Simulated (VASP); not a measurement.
# MoS2 in VASP: single point with PBEsol+D4

Aim: the single point of MoS2 with PBEsol+D4.

All numbers are computed with VASP 6.6.1; they aren't measurements. Logs are shortened: lines on timing, memory, paths and dates and some standing lists are left out, and cuts for length are marked.

### Step 1. The cell of the first run

The cell holds a slab with vacuum, 3 atoms: a = 3.199 Å, b = 3.199 Å, c = 25.920 Å, α = 90.00°, β = 90.00°, γ = 120.00°.

### Step 2. Single point, PBEsol+D4

The input, INCAR:

```
SYSTEM = MoS2
PREC     = Accurate       ! precision mode
ENCUT    = 400            ! plane-wave cutoff, eV
EDIFF    = 1E-6           ! SCF threshold, eV
ISMEAR   = 0              ! smearing method
SIGMA    = 0.04           ! smearing width, eV
LREAL    = .FALSE.        ! projectors in reciprocal space
LASPH    = .TRUE.         ! aspherical terms in the spheres
NELM     = 120            ! most SCF steps
ALGO     = Normal         ! electronic algorithm
ISIF     = 2              ! what is computed and relaxed
LWAVE    = .FALSE.        ! write WAVECAR
LCHARG   = .TRUE.         ! write CHGCAR
LDIPOL   = .TRUE.       
IDIPOL   = 3            
DIPOL    = 0.5 0.5 0.360
GGA      = PS             ! functional
IVDW     = 13             ! dispersion correction
LELF     = .TRUE.         ! ELF
LVHAR    = .TRUE.       
LVACPOTAV= .TRUE.       
NBANDS   = 20             ! bands
GGA_COMPAT= .FALSE.      
NELMDL   = -8
```

The input, KPOINTS:

```
Automatic mesh
0
G
  12 12 1
  0 0 0
```

The input, POSCAR:

```
MoS2
1.0
    3.1988338346      0.0000000000      0.0000000000
   -1.5994169173      2.7702713633      0.0000000000
    0.0000000000      0.0000000000     25.9200000000
S Mo
2 1
Direct
    0.6666666667      0.3333333333      0.3003604840
    0.6666666667      0.3333333333      0.4188083192
    0.3333333333      0.6666666667      0.3596417089
```

Potentials or basis: VASP PAW PBE potentials, release 64 (S, Mo_sv).

The run is started by

```bash
cat potpaw_PBE.64/S/POTCAR potpaw_PBE.64/Mo_sv/POTCAR > POTCAR
mpirun -np 1 vasp_std > vasp.out
```

OUTCAR:

```text
SYSTEM = MoS2
   PREC = Accurate
   ENCUT = 400
   EDIFF = 1E-6
   ISMEAR = 0
   LREAL = .FALSE.
   LASPH = .TRUE.
   NELM = 120
   ISIF = 2
   GGA = PS
   IVDW = 13
   NELMDL = -8

 ion  position               nearest neighbor table
   1  0.667  0.333  0.300-   3 2.40   3 2.40   3 2.40
   2  0.667  0.333  0.419-   3 2.40   3 2.40   3 2.40
   3  0.333  0.667  0.360-   2 2.40   2 2.40   2 2.40   1 2.40   1 2.40   1 2.40

  LATTYP: Found a hexagonal cell.
 ALAT       =     3.1988338346
 C/A-ratio  =     8.1029529323

  Lattice vectors:

 A1 = (   3.1988338346,   0.0000000000,   0.0000000000)
 A2 = (  -1.5994169173,   2.7702713633,   0.0000000000)
 A3 = (   0.0000000000,   0.0000000000,  25.9200000000)

Analysis of symmetry for initial positions (statically):
=====================================================================
 Subroutine PRICEL returns:
 Original cell was already a primitive cell.

 Routine SETGRP: Setting up the symmetry group for a
 hexagonal supercell.

 Subroutine GETGRP returns: Found  6 space group operations
 (whereof  6 operations were pure point group operations)
 out of a pool of 24 trial point group operations.

The static configuration has the point symmetry C_3v.

Analysis of symmetry for dynamics (positions and initial velocities):
=====================================================================
 Subroutine PRICEL returns:
 Original cell was already a primitive cell.

 Routine SETGRP: Setting up the symmetry group for a
 hexagonal supercell.

 Subroutine GETGRP returns: Found  6 space group operations
 (whereof  6 operations were pure point group operations)
 out of a pool of 24 trial point group operations.

The dynamic configuration has the point symmetry C_3v.

 Subroutine INISYM returns: Found  6 space group operations
 (whereof  6 operations are pure point group operations),
 and found     1 'primitive' translations

----------------------------------------------------------------------------------------

                                     Primitive cell

  volume of cell :     229.6937

  direct lattice vectors                    reciprocal lattice vectors
     3.198833835  0.000000000  0.000000000     0.312613925  0.180487734  0.000000000
    -1.599416917  2.770271363  0.000000000     0.000000000  0.360975467  0.000000000
     0.000000000  0.000000000 25.920000000     0.000000000  0.000000000  0.038580247

  length of vectors
     3.198833835  3.198833835 25.920000000     0.360975467  0.360975467  0.038580247

  position of ions in fractional coordinates (direct lattice)
     0.666666667  0.333333333  0.300360484
     0.666666667  0.333333333  0.418808319
     0.333333333  0.666666667  0.359641709

  ion indices of the primitive-cell ions
   primitive index   ion index
                 1           1
                 2           2
                 3           3

----------------------------------------------------------------------------------------

 KPOINTS: Automatic mesh

Automatic generation of k-mesh.
 Grid dimensions read from file:
 generate k-points for:   12   12    1

 Generating k-lattice:

  Cartesian coordinates                     Fractional coordinates (reciprocal lattice)
     0.026051160  0.015040644  0.000000000     0.083333333  0.000000000  0.000000000
     0.000000000  0.030081289  0.000000000     0.000000000  0.083333333  0.000000000
     0.000000000  0.000000000  0.038580247     0.000000000  0.000000000  1.000000000

  Length of vectors
     0.030081289  0.030081289  0.038580247

  Shift w.r.t. Gamma in fractional coordinates (k-lattice)
     0.000000000  0.000000000  0.000000000

 Subroutine IBZKPT returns following result:
 ===========================================

 Found     19 irreducible k-points:

 Following reciprocal coordinates:
            Coordinates               Weight
  0.000000  0.000000  0.000000      1.000000
  0.083333  0.000000  0.000000      6.000000
  0.166667  0.000000  0.000000      6.000000
  0.250000  0.000000  0.000000      6.000000
  0.333333  0.000000  0.000000      6.000000
  0.416667  0.000000  0.000000      6.000000
[... 11 lines left out ...]
  0.333333  0.250000  0.000000     12.000000
  0.333333  0.333333  0.000000      2.000000
   k-points           NKPTS =     19   k-points in BZ     NKDIM =     19   number of bands    NBANDS=     20
   number of dos      NEDOS =    301   number of ions     NIONS =      3
   total plane-waves  NPLWV = 103680
   dimension x,y,z NGX =    24 NGY =   24 NGZ =  180
   dimension x,y,z NGXF=    48 NGYF=   48 NGZF=  360
   ions per type =               2   1
   NGX,Y,Z   is equivalent  to a cutoff of  12.47, 12.47, 11.54 a.u.
   NGXF,Y,Z  is equivalent  to a cutoff of  24.95, 24.95, 23.09 a.u.
 SYSTEM =  MoS2
   PREC   = accura    normal or accurate (medium, high low for compatibility)
   ISTART =      0    job   : 0-new  1-cont  2-samecut
   ICHARG =      2    charge: 1-file 2-atom 10-const
   ISPIN  =      1    spin polarized calculation?
   LNONCOLLINEAR =      F non collinear calculations
   LSORBIT =      F    spin-orbit coupling
   LASPH  =      T    aspherical Exc in radial PAW
   ENCUT  =  400.0 eV  29.40 Ry    5.42 a.u.   5.22  5.22 42.27*2*pi/ulx,y,z
   NELM   =    120;   NELMIN=  2; NELMDL= -8     # of ELM steps
   EDIFF  = 0.1E-05   stopping-criterion for ELM
   LREAL  =      F    real-space projection
   EDIFFG = 0.1E-04   stopping-criterion for IOM
   NSW    =      0    number of steps for IOM
   IBRION =     -1    ionic relax: 0-MD 1-quasi-New 2-CG
   NFREE  =      0    steps in history (QN), initial steepest desc. (CG)
   ISIF   =      2    stress and relaxation
   ISYM   =      2    0-nonsym 1-usesym 2-fastsym
   POTIM  = 0.5000    time-step for ionic-motion
   TEBEG  =    0.0;   TEEND  =   0.0 temperature during run
   PSTRESS=    0.0 pullay stress
   NELECT =      26.0000    total number of electrons
   NUPDOWN=      -1.0000    fix difference up-down
   EMIN   =  10.00;   EMAX   =-10.00  energy-range for DOS
   EFERMI =   0.00;   METHOD = LEGACY
   ISMEAR =     0;   SIGMA  =   0.04  broadening in eV -4-tet -1-fermi 0-gaus
   EFERMI_NEDOS =   21; number of points for ismear=-14 and -15
   IALGO  =     38    algorithm
   IMIX   =      4    mixing-type and parameters
     AMIX     =   0.40;   BMIX     =  1.00
     AMIX_MAG =   1.60;   BMIX_MAG =  1.00
  volume/ion in A,a.u.               =      76.56       516.68
  Fermi-wavevector in a.u.,A,eV,Ry     =   0.791923  1.496517  8.532785  0.627142
  Thomas-Fermi vector in A             =   1.897559
   LORBIT       =      0    0 simple, 1 ext, 2 COOP (PROOUT), +10 PAW based schemes
   GGA     = PS    functional components
   LHFCALC =     F    Hartree Fock is set to
   AEXX    =    0.0000 exact exchange contribution
   IVDW    =    13    specifies the selected vdW correction
   LEPSILON=     F    determine dielectric tensor
   LRPA    =     F    only Hartree local field effects (RPA)
 non-spin polarized calculation
 Gauss-broadening in eV      SIGMA  =   0.04
  energy-cutoff  :      400.00
  volume of cell :      229.69
 maximum number of plane-waves:      4212
 NGX is ok and might be reduce to    24
   NGX = 11   NGY = 11   NGZ = 85

 dipolmoment           0.000000      0.000000     -0.000001 electrons x Angstroem

 number of electron      25.9999999 magnetization

 dipolmoment           0.000000      0.000000      0.000124 electrons x Angstroem

 Free energy of the ion-electron system (eV)
  ---------------------------------------------------
  ext. energy  EPLUGINS =         0.00000000
  ---------------------------------------------------
  free energy    TOTEN  =       -23.39252733 eV

  energy without entropy =      -23.39252733  energy(sigma->0) =      -23.39252733

 E-fermi :  -2.7122     XC(G=0):  -2.9444

 val. band max:       -2.8856160046   @ k =   0.0000   0.0000   0.0000
 cond. band min:      -1.4778962398   @ k =   0.3333   0.3333   0.0000
 fundamental gap:      1.4077197648
 Fermi energy:        -2.7122112174

 k-point     1 :       0.0000    0.0000    0.0000
  band No.  band energies     occupation
      1     -63.7761      2.00000
      2     -37.9521      2.00000
      3     -37.7614      2.00000
      4     -37.7614      2.00000
      5     -17.1093      2.00000
      6     -15.7042      2.00000
[... 12 lines left out ...]
     19       2.7017      0.00000
     20       3.0121      0.00000

 k-point     2 :       0.0833    0.0000    0.0000
  band No.  band energies     occupation
      1     -63.7738      2.00000
      2     -37.9472      2.00000
      3     -37.7864      2.00000
      4     -37.7670      2.00000
      5     -17.0072      2.00000
      6     -15.6653      2.00000
[... 12 lines left out ...]
     19       2.8356      0.00000
     20       3.2371      0.00000

 k-point     3 :       0.1667    0.0000    0.0000
  band No.  band energies     occupation
      1     -63.7672      2.00000
      2     -37.9339      2.00000
      3     -37.8542      2.00000
      4     -37.7825      2.00000
      5     -16.7175      2.00000
      6     -15.5549      2.00000
[... 12 lines left out ...]
     19       3.2266      0.00000
     20       3.6665      0.00000

 k-point     4 :       0.2500    0.0000    0.0000
  band No.  band energies     occupation
      1     -63.7582      2.00000
      2     -37.9456      2.00000
      3     -37.9155      2.00000
      4     -37.8036      2.00000
      5     -16.2901      2.00000
      6     -15.3933      2.00000
[... 12 lines left out ...]
     19       3.8408      0.00000
     20       4.3197      0.00000

 k-point     5 :       0.3333    0.0000    0.0000
  band No.  band energies     occupation
      1     -63.7492      2.00000
      2     -38.0357      2.00000
      3     -37.8971      2.00000
      4     -37.8247      2.00000
      5     -15.8136      2.00000
      6     -15.2165      2.00000
[... 12 lines left out ...]
     19       4.5319      0.00000
     20       4.8932      0.00000

 k-point     6 :       0.4167    0.0000    0.0000
  band No.  band energies     occupation
      1     -63.7426      2.00000
      2     -38.1008      2.00000
      3     -37.8836      2.00000
      4     -37.8400      2.00000
      5     -15.4202      2.00000
      6     -15.0752      2.00000
[... 12 lines left out ...]
     19       4.8089      0.00000
     20       5.0106      0.00000

 k-point     7 :       0.5000    0.0000    0.0000
  band No.  band energies     occupation
      1     -63.7402      2.00000
      2     -38.1245      2.00000
      3     -37.8788      2.00000
      4     -37.8456      2.00000
      5     -15.2635      2.00000
      6     -15.0205      2.00000
[... 12 lines left out ...]
     19       4.8874      0.00000
     20       5.2899      0.00000
[... 162 lines left out ...]
 k-point    15 :       0.3333    0.1667    0.0000
  band No.  band energies     occupation
      1     -63.7402      2.00000
      2     -38.0793      2.00000
      3     -37.8924      2.00000
      4     -37.8788      2.00000
      5     -15.2825      2.00000
      6     -15.0027      2.00000
[... 12 lines left out ...]
     19       5.6595      0.00000
     20       5.6764      0.00000

 k-point    16 :       0.4167    0.1667    0.0000
  band No.  band energies     occupation
      1     -63.7381      2.00000
      2     -38.0951      2.00000
      3     -37.9021      2.00000
      4     -37.8745      2.00000
      5     -15.1458      2.00000
      6     -14.9501      2.00000
[... 12 lines left out ...]
     19       6.1444      0.00000
     20       6.1774      0.00000

 k-point    17 :       0.2500    0.2500    0.0000
  band No.  band energies     occupation
      1     -63.7402      2.00000
      2     -38.0580      2.00000
      3     -37.9141      2.00000
      4     -37.8788      2.00000
      5     -15.2888      2.00000
      6     -14.9967      2.00000
[... 12 lines left out ...]
     19       5.3605      0.00000
     20       5.6970      0.00000

 k-point    18 :       0.3333    0.2500    0.0000
  band No.  band energies     occupation
      1     -63.7369      2.00000
      2     -38.0627      2.00000
      3     -37.9502      2.00000
      4     -37.8720      2.00000
      5     -15.0778      2.00000
      6     -14.9070      2.00000
[... 12 lines left out ...]
     19       5.2049      0.00000
     20       6.3110      0.00000

 k-point    19 :       0.3333    0.3333    0.0000
  band No.  band energies     occupation
      1     -63.7357      2.00000
      2     -38.0365      2.00000
      3     -37.9915      2.00000
      4     -37.8696      2.00000
      5     -15.0018      2.00000
      6     -14.8690      2.00000
[... 12 lines left out ...]
     19       4.6608      0.00000
     20       6.6078      0.00000

------------------------ aborting loop because EDIFF is reached ----------------------------------------

  DFT-D4 for vdW energy calculation

  Edisp (eV):   -0.49322

  FORCE on cell =-STRESS in cart. coord.  units (eV):
  Direction    XX          YY          ZZ          XY          YZ          ZX
  --------------------------------------------------------------------------------------
  -------------------------------------------------------------------------------------
  Total      -2.17425    -2.17425    -0.02371    -0.00000     0.00000    -0.00000
  in kB     -15.16597   -15.16597    -0.16535    -0.00000     0.00000    -0.00000
  external pressure =      -10.17 kB  Pullay stress =        0.00 kB

 VOLUME and BASIS-vectors are now :
 -----------------------------------------------------------------------------
  energy-cutoff  :      400.00
  volume of cell :      229.69
      direct lattice vectors                 reciprocal lattice vectors
     3.198833835  0.000000000  0.000000000     0.312613925  0.180487734  0.000000000
    -1.599416917  2.770271363  0.000000000     0.000000000  0.360975467  0.000000000
     0.000000000  0.000000000 25.920000000     0.000000000  0.000000000  0.038580247

 POSITION                                       TOTAL-FORCE (eV/Angst)
 -----------------------------------------------------------------------------------
      1.59942      0.92342      7.78534        -0.000000      0.000000     -0.003376
      1.59942      0.92342     10.85551         0.000000      0.000000      0.048803
     -0.00000      1.84685      9.32191         0.000000      0.000000     -0.045426
 -----------------------------------------------------------------------------------
    total drift:                                0.000000     -0.000000     -0.000078

  FREE ENERGIE OF THE ION-ELECTRON SYSTEM (eV)
  ---------------------------------------------------
  free  energy   TOTEN  =       -23.8857464310 eV

  energy  without entropy=      -23.8857464310  energy(sigma->0) =      -23.88574643

 vacuum level on the upper side and lower side of the slab         2.976         2.973
```

Wall time 1.9 min (1 thread of Intel Xeon (Emerald Rapids), shared host); peak memory 0.3 GiB.

What came out:

| Quantity | Value |
| --- | --- |
| Free energy | -23.8857 eV |
| Largest force | 0.049 eV/Å |
| Band gap on the k mesh | 1.41 eV (least direct gap 1.59 eV) |
| Dispersion energy per atom | -0.164 eV |

Forces on the atoms (eV/Å):
```
S    0.000  0.000 -0.003
S    0.000  0.000  0.049
Mo   0.000  0.000 -0.045
```

Caveat: the PAW data sets were made with another functional, which shifts forces and pressure a little.
